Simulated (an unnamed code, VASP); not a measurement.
# InGaTe3 in VASP and in the unnamed code

```
In Ga Te
1.0
     6.31441    0.00000    0.00000
    -3.15720    5.46844    0.00000
     0.00000    0.00000    5.53034
In Ga Te
1 1 3
Direct
  0.00000 0.00000 0.00000
  0.00000 0.00000 0.50000
  0.50000 0.00000 0.50000
  0.00000 0.50000 0.50000
  0.50000 0.50000 0.50000
```

Alike in both runs: functional PBE; k mesh 6 × 6 × 4; occupations gaussian, width 0.1 eV; no spin polarisation.

The unnamed code relaxed the structure, and its values are those at the end. VASP's run is a single point on that final structure, the one shown.

|  | VASP | unnamed code |
| --- | --- | --- |
| version | VASP 6.6.1 | unnamed code |
| potentials or method | VASP PAW PBE potentials, release 64 (In_d, Ga_d, Te) | scalar-relativistic, plane waves, PAW |
| plane-wave cutoff (eV) | 520 | 420 |
| valence electrons in the cell | 44 | 74 |

|  | VASP | unnamed code | unnamed code less VASP |
| --- | --- | --- | --- |
| gap on the k mesh at the Fermi level (eV) | none | none | - |
| pressure (GPa) | 0.2 | 0.2 | +0.02 |

A gap of «none» marks a metal or a gap that the smearing closes. The functional is the same, so the differences come from potentials, cutoffs and numerics. VASP's potentials hold 44 valence electrons a cell and the unnamed code's 74, so a difference there can come from the potentials and not from the codes.

Neither program's run includes spin-orbit coupling.

Run times:

|  | VASP | unnamed code |
| --- | --- | --- |
| wall time | not given | 23 s |
| run on | 1 core | 1 thread |
| processor | Intel Xeon 6975P-C (Granite Rapids) | AMD EPYC 9R45 (Zen 5) |
| launch command | `mpirun -np 1 vasp_std > vasp.out` | `dft run input.yaml --threads 1 --pin off --max-ram 2560MiB --backend cpu --events-out ev --progress --plain --runs-dir out` |

Each run was timed once on a shared host, so it is rough. The unnamed code's time covers its whole relaxation, of 6 steps. The unnamed code was a development build. These times show the scale of the cost.
